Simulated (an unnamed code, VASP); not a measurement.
Bi in VASP and in the unnamed code

File INCAR:

```
SYSTEM = Bi
PREC = Accurate
ENCUT = 520
EDIFF = 1E-6
ISMEAR = 0
SIGMA = 0.02
LREAL = .FALSE.
LASPH = .TRUE.
NELM = 100
ALGO = Normal
ISIF = 2
LWAVE = .FALSE.
LCHARG = .FALSE.
LDIPOL = .TRUE.
IDIPOL = 3
DIPOL = 0.5 0.5 0.500
NBANDS = 22
```

The input KPOINTS:

```
regular mesh
0
G
  9 9 1
  0 0 0
```

File POSCAR:

```
Bi
1.0
    4.0810000000      0.0000000000      0.0000000000
   -2.0405000000      3.5342496729      0.0000000000
    0.0000000000      0.0000000000     28.0000000000
Bi
2
Direct
    0.3333333333      0.6666666667      0.5131250000
    0.6666666667      0.3333333333      0.4868750000
```

Input for the unnamed code:

```yaml
crystal:
  lattice:
    - [4.081, 0.0, 0.0]
    - [-2.0405, 3.5342496729, 0.0]
    - [0.0, 0.0, 28.0]
  atoms:
    - { symbol: Bi, position: [0.3333333333, 0.6666666667, 0.513125] }
    - { symbol: Bi, position: [0.6666666667, 0.3333333333, 0.486875] }
  periodic: [true, true, false]
basis:
  ecutwfc: 420
kpoints:
  mp_grid: { grid: [9, 9, 1] }
hamiltonian:
  xc: lda
scf:
  occupations: { method: gaussian, width: 0.02 }
output:
  forces: true
  stress: true
  eigenvalues: true
```

Alike in both runs: task single point; functional LDA; k mesh 9 × 9 × 1; occupations gaussian, width 0.02 eV; no spin polarisation.

```csv
,VASP,unnamed code
version,VASP 6.6.1,unnamed code
potentials or method,"VASP PAW LDA potentials, release 64 (Bi_d)","scalar-relativistic, plane waves, PAW"
plane-wave cutoff (eV),520,420
valence electrons in the cell,30,30
```

|  | VASP | unnamed code | unnamed code less VASP |
| --- | --- | --- | --- |
| rms of the force components (eV/Å) | 4.189 | 4.182 | -0.0071 |

LDA's correlation is that of Perdew and Zunger in VASP and of Perdew and Wang (1992) in the unnamed code. Atom by atom the forces differ by 0.007 eV/Å (rms over components).

Spin-orbit coupling is off throughout.

Time and hardware:

|  | VASP | unnamed code |
| --- | --- | --- |
| wall time | not given | 6.7 s |
| run on | 1 core | 1 thread |
| processor | Intel Xeon Platinum 8488C (Sapphire Rapids) | Arm Neoverse V1 |
| launch command | `mpirun -np 1 vasp_std > vasp.out` | `dft run input.yaml --threads 1 --pin off --max-ram 3072MiB --backend cpu --events-out ev --progress --plain --runs-dir out` |

Each time is that of a single run on a shared host, so it is rough. A time includes anything else that the run computed. The unnamed code was a development build.
